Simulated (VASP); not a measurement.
Write the native input for VASP 6.6.1 that does the following.

```yaml
Task: single point
Functional: PBEsol
Potentials_or_basis: VASP PAW PBE potentials, release 64 (Ti_sv)
Cutoff: 520 eV
k_mesh: 18 × 18 × 10
Occupations: gaussian, width 0.15 eV
Spin: no spin polarisation
Dipole_correction: no
Further_INCAR_settings: ALGO = Fast; EDIFF = 1e-06; NBANDS = 19
```

The structure of Ti lies in POSCAR:

```
Ti
1.0
    2.9499978604      0.0000000000      0.0000000000
   -1.4749989302      2.5547730882      0.0000000000
    0.0000000000      0.0000000000      5.0608800000
Ti
2
Direct
    0.3333333333      0.6666666667      0.2500000000
    0.6666666667      0.3333333333      0.7500000000
```

This cell differs from its parent crystal: strain +0.000 along x and y, +0.080 along z.

These files were run (other wordings do the same):

INCAR

```
PREC = Accurate
ENCUT = 520
EDIFF = 1E-6
ISMEAR = 0
SIGMA = 0.15
LREAL = False
LASPH = True
NELM = 80
ALGO = Fast
ISIF = 2
LWAVE = False
LCHARG = False
GGA = PS
NBANDS = 19
```

KPOINTS

```
regular mesh
0
Gamma
  18 18 10
```

Potentials or basis: VASP PAW PBE potentials, release 64 (Ti_sv).

Launch:

```console
$ cat potpaw_PBE.64/Ti_sv/POTCAR > POTCAR
$ mpirun -np 1 vasp_std > vasp.out
```

Results of the run:

* Pressure: -12.4 GPa
* Band gap on the k mesh: zero (bands 12 and 13 overlap by 0.69 eV)

Caveat: the cell differs from its parent crystal (strain +0.000 along x and y, +0.080 along z); the stress differs along the axes, from -17 to -10 GPa; the PAW data sets were made with another functional, which shifts forces and pressure a little.

Wall time 4.2 min on 1 thread of AMD EPYC 9R45 96-Core Processor (Zen 5), with other jobs on the host, peak memory 0.22 GiB.
